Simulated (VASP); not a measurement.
The system is ScAl.

```
Sc Al
1.0
     3.37035    0.00000    0.00000
     0.00000    3.37035    0.00000
     0.00000    0.00000    3.37035
Sc Al
1 1
Cartesian
  1.6852 1.6852 1.6852
  0.0300 0.0300 0.0000
```

| Item | Value |
| --- | --- |
| Program | VASP 6.6.1 |
| Task | relaxation of the atoms |
| Functional | PBEsol |
| Potentials or basis | VASP PAW PBE potentials, release 64 (Sc_sv, Al) |
| Cutoff | 520 eV |
| k mesh | 4 × 4 × 4 |
| Occupations | methfessel-paxton, width 0.1 eV |
| Spin | no spin polarisation |

At the start: pressure -1.2 GPa; volume 19.14 Å³/atom.

Question: How do energy, volume and symmetry change on relaxing?

Answer: Over 3 steps the energy falls by 2.3 meV/atom; space group Pm-3m (No. 221, to 0.1 Å) before and after.

Step by step:
| step | energy change (eV) | largest force (eV/Å) | pressure (GPa) |
| --- | --- | --- | --- |
| 1 | 0.0000 | 0.2148 | -1.16 |
| 2 | -0.0034 | 0.1098 | -1.19 |
| 3 | -0.0046 | 0.0002 | -1.21 |

Final structure:
```xyz
2
Lattice="3.3703 0.0000 0.0000 0.0000 3.3703 0.0000 0.0000 0.0000 3.3703" Properties=species:S:1:pos:R:3 pbc="T T T"
Sc    1.7002    1.7002    1.6852
Al    0.0150    0.0150    0.0000
```

Caveat: the k points lie up to 0.47 Å⁻¹ apart, too coarse for converged energies and pressures of a metal; the PAW data sets were made with another functional, which shifts forces and pressure a little.

Time and hardware: the PBEsol relaxation behind this (2 atoms in its input) took 29 s of wall time on one MPI rank of AMD EPYC 7R43 (Zen 3). Command: `mpirun -np 1 vasp_std > vasp.out`. The host was shared with other jobs, which can slow a run.
